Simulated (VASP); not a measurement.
A run of VASP 6.6.1 is set up as follows.

File INCAR:

```
PREC = Accurate
ENCUT = 520
EDIFF = 1E-6
ISMEAR = -1
SIGMA = 0.01
LREAL = Auto
LASPH = T
NELM = 120
ALGO = Normal
ISIF = 2
LWAVE = F
LCHARG = F
GGA = PE
NELECT = 126.0
NBANDS = 84
GGA_COMPAT = F
```

File KPOINTS:

```
regular mesh
0
Gamma
  1 1 1
```

The input POSCAR:

```
Si15HC16
1.0
    6.1879230256      0.0000000581      0.0000000000
   -3.0939615631      5.3588985078      0.0000000000
    0.0000000000      0.0000000000     10.1287833594
Si C H
15 16 1
Direct
    0.3353461373      0.1662260460      0.9374441070
    0.0013107544     -0.0047762396      0.6872514441
    0.0027665588      0.0103313325      0.1900402300
    0.3325274160      0.6628358667      0.9365267625
    0.1627794202      0.8316005281      0.4353740724
   -0.0041160810      0.4947725696      0.6860676123
    0.0003261960      0.4989060690      0.1903780656
    0.8354222334      0.1660728139      0.9377597810
    0.6534668289      0.3212479419      0.4317718895
    0.4991905923     -0.0045711412      0.6858421648
    0.4974335538     -0.0015357177      0.1865754326
    0.8367077235      0.6676839869      0.9392636578
    0.6727216344      0.8345782613      0.4371304610
    0.5036252098      0.4970251411      0.6856889668
    0.4922332984      0.4993769250      0.1900821364
    0.3362853939      0.1634469626      0.7501283874
    0.1646892302      0.3398916003      0.2438142088
    0.0034986203     -0.0008177619      0.5028310242
    0.0022276029      0.0010376566      0.0008991177
    0.3326818477      0.6602683640      0.7477444501
    0.1633928847      0.8362146647      0.2487266231
   -0.0314321326      0.5099863348      0.5024973367
   -0.0003561763      0.5005850724      0.0004388114
    0.8338264051      0.1611983633      0.7495389264
    0.6611538585      0.3324023759      0.2466595683
    0.4956564546     -0.0075039590      0.5000851844
    0.4996852086     -0.0023666250     -0.0006534855
    0.8365293115      0.6645744727      0.7542534698
    0.6661156460      0.8365258465      0.2489479504
    0.5369148213      0.5152656294      0.5051759751
    0.5018975992      0.5008410744     -0.0000919517
    0.1205849121      0.1988207452      0.4731684141
```

Potentials or basis: VASP PAW PBE potentials, release 64 (Si, C, H).

The run is started by

```sh
$ cat potpaw_PBE.64/Si/POTCAR potpaw_PBE.64/C/POTCAR potpaw_PBE.64/H/POTCAR > POTCAR
$ mpirun -np 1 vasp_gam > vasp.out
```

Predict the largest force.

2.150 eV/Å.

Forces on the atoms (eV/Å):
```
Si  -0.257  0.141  0.707
Si   0.081  0.030  0.822
Si  -0.114  0.857  0.351
Si  -0.050 -0.040  0.718
Si   0.485 -0.175 -0.426
Si   0.083 -0.022  0.653
Si   0.548 -0.300  0.303
Si   0.050  0.076  0.630
Si   0.415 -0.356 -0.447
Si   0.131 -0.029  0.665
Si  -0.138  0.140  0.630
Si  -0.166  0.029  0.471
Si  -0.678  0.227 -0.722
Si   0.179  0.000  0.962
Si  -0.735 -0.308  0.322
C   -0.209  0.051 -0.688
C    0.208 -0.359 -2.110
C    0.234  0.918  0.056
C    0.036 -0.211 -0.588
C   -0.239 -0.057 -0.709
C    0.265 -0.098  0.138
C   -1.430  0.725  0.586
C   -0.107  0.053 -0.550
C   -0.119  0.073 -0.605
C    0.099 -0.301  0.043
C   -0.051 -0.451 -0.714
C    0.108 -0.056 -0.548
C   -0.230  0.060 -0.366
C    0.226 -0.100  0.235
C    1.673  0.789  0.581
C    0.237  0.080 -0.495
H   -0.537 -1.386  0.094
```

Caveat: the k points lie up to 1.17 Å⁻¹ apart, too coarse for converged energies, forces and pressures; the cell carries a net charge on a neutralising background, which shifts energy and pressure.

The PBE single point behind this (32 atoms in its input) took 2 min (wall time) on one MPI rank of Intel Xeon 8481C. The host was shared, so the time is rough.
